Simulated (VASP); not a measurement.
Write the native input for VASP 6.6.1 that does the following.

- Task: single point
- Functional: PBE
- Dispersion: D3(BJ)
- Potentials or basis: VASP PAW PBE potentials, release 64 (Al, Si)
- Cutoff: 520 eV
- k mesh: 3 × 3 × 3
- Occupations: gaussian, width 0.15 eV
- Spin: no spin polarisation
- Dipole correction: no
- Further INCAR settings: LREAL = Auto; ALGO = Normal; EDIFF = 1e-06; NBANDS = 68

The structure of Al30Si (a cell with a defect) lies in POSCAR:

```
Al30Si
1.0
    8.1000000000      0.0000000000      0.0000000000
    0.0000000000      8.1000000000      0.0000000000
    0.0000000000      0.0000000000      8.1000000000
Al Si
30 1
Direct
    0.5017209729     -0.0001650554      0.0022295344
    0.7500000000      0.2477246408      0.0022753592
   -0.0017209729     -0.0001650554      0.0022295344
    0.2500000000      0.2497633576      0.0002366424
    0.4990090719      0.5004449427     -0.0003544580
    0.7500000000      0.7520622902      0.0007108170
    0.2500000000      0.0000971522      0.2499028478
    0.5017209729      0.2477704656      0.2501650554
    0.7500000000      0.5004789217      0.2517204967
    0.5058951936     -0.0017051190      0.4972690381
    0.7500000000      0.2492891830      0.4979377098
    0.7500000000     -0.0017204967      0.7495210783
    0.0009909281      0.5004449427     -0.0003544580
    0.2500000000      0.7495377694     -0.0004205730
   -0.0017209729      0.2477704656      0.2501650554
    0.2500000000      0.5001253700      0.2498339238
    0.5058951936      0.7527309619      0.2517051190
   -0.0058951936     -0.0017051190      0.4972690381
    0.2500000000      0.2504205730      0.5004622306
    0.5004524886      0.5013125035      0.5005033805
    0.2500000000      0.0001660762      0.7498746300
    0.4990090719      0.2503544580      0.7495550573
    0.7500000000      0.5017460763      0.7482539237
   -0.0058951936      0.7527309619      0.2517051190
   -0.0004524886      0.5013125035      0.5005033805
    0.2500000000      0.7495986640      0.5004013360
    0.0009909281      0.2503544580      0.7495550573
    0.2500000000      0.5006364780      0.7493635220
    0.5004524886      0.7494966195      0.7486874965
   -0.0004524886      0.7494966195      0.7486874965
    0.7500000000     -0.2504056094      0.5004056094
```

These files were run (other wordings do the same):

INCAR

```
SYSTEM = Al30Si
PREC = Accurate
ENCUT = 520
EDIFF = 1E-6
ISMEAR = 0
SIGMA = 0.15
LREAL = Auto
LASPH = .TRUE.
NELM = 80
ALGO = Normal
ISIF = 2
LWAVE = .FALSE.
LCHARG = .FALSE.
GGA = PE
IVDW = 12
NBANDS = 68
```

KPOINTS

```
Automatic mesh
0
G
  3 3 3
  0 0 0
```

Potentials or basis: VASP PAW PBE potentials, release 64 (Al, Si).

Command:

```console
$ cat potpaw_PBE.64/Al/POTCAR potpaw_PBE.64/Si/POTCAR > POTCAR
$ mpirun -np 1 vasp_std > vasp.out
```

It gave:

```
Pressure                   : -4.7 GPa
Largest force              : 0.007 eV/Å
Band gap on the k mesh     : zero (bands 47 and 48 overlap by 0.31 eV)
Dispersion energy per atom : -0.324 eV
```

Run time: 3.3 min on 1 thread of Intel(R) Xeon(R) 6975P-C (Granite Rapids) (shared host), peak memory 0.55 GiB.
